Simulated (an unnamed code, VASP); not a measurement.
One calculation of Cs2Be3, two programs

```xyz
5
Lattice="5.1412 0.0000 0.0000 0.0000 5.1412 0.0000 0.0000 0.0000 5.1412" Properties=species:S:1:pos:R:3 pbc="T T T"
Cs    2.5706    2.5706    2.5706
Cs    0.0000    0.0000    0.0000
Be    0.0000    2.5706    2.5706
Be    2.5706    0.0000    2.5706
Be    2.5706    2.5706    0.0000
```

Alike in both runs: task relaxation of cell and atoms; functional PBE; k mesh 4 × 4 × 4; occupations gaussian, width 0.1 eV; no spin polarisation.

|  | VASP | unnamed code |
| --- | --- | --- |
| version | VASP 6.6.1 | unnamed code |
| potentials or method | VASP PAW PBE potentials, release 64 (Cs_sv, Be), cutoff 600 eV | scalar-relativistic, plane waves, PAW |
| valence electrons in the cell | 24 | 24 |

The unnamed code gave:

```
gap on the k mesh at the Fermi level, each at its own relaxed structure (eV) : none
relaxed volume (Å³/atom)                                                     : 50.54
relaxed cell length with the largest relative difference (Å)                 : 6.322
```

Q: Which values does VASP return?

A: gap on the k mesh at the Fermi level, each at its own relaxed structure (eV): none; relaxed volume (Å³/atom): 53.90; relaxed cell length with the largest relative difference (Å): 6.459.

A gap of «none» marks a metal or a gap that the smearing closes. One of these differences is far larger than is usual between the two programs; its cause wasn't traced.

Spin-orbit coupling is off throughout. Noted on VASP's run: the volume moved by over 15 %.

Time and hardware:

|  | VASP | unnamed code |
| --- | --- | --- |
| wall time | not given | 9.4 s |
| run on | 1 core | 1 thread |
| processor | Intel Xeon Platinum 8488C (Sapphire Rapids) | Intel Xeon 6975P-C (Granite Rapids) |
| launch command | `mpirun -np 1 vasp_std > vasp.out` | `dft run input.yaml --threads 1 --pin off --max-ram 2048MiB --backend cpu --events-out ev --progress --plain --runs-dir out` |

Each run was timed once on a host shared with other jobs, which can slow it. The unnamed code's time covers its whole relaxation, of 7 steps. The unnamed code was a development build. These times show the scale of the cost.
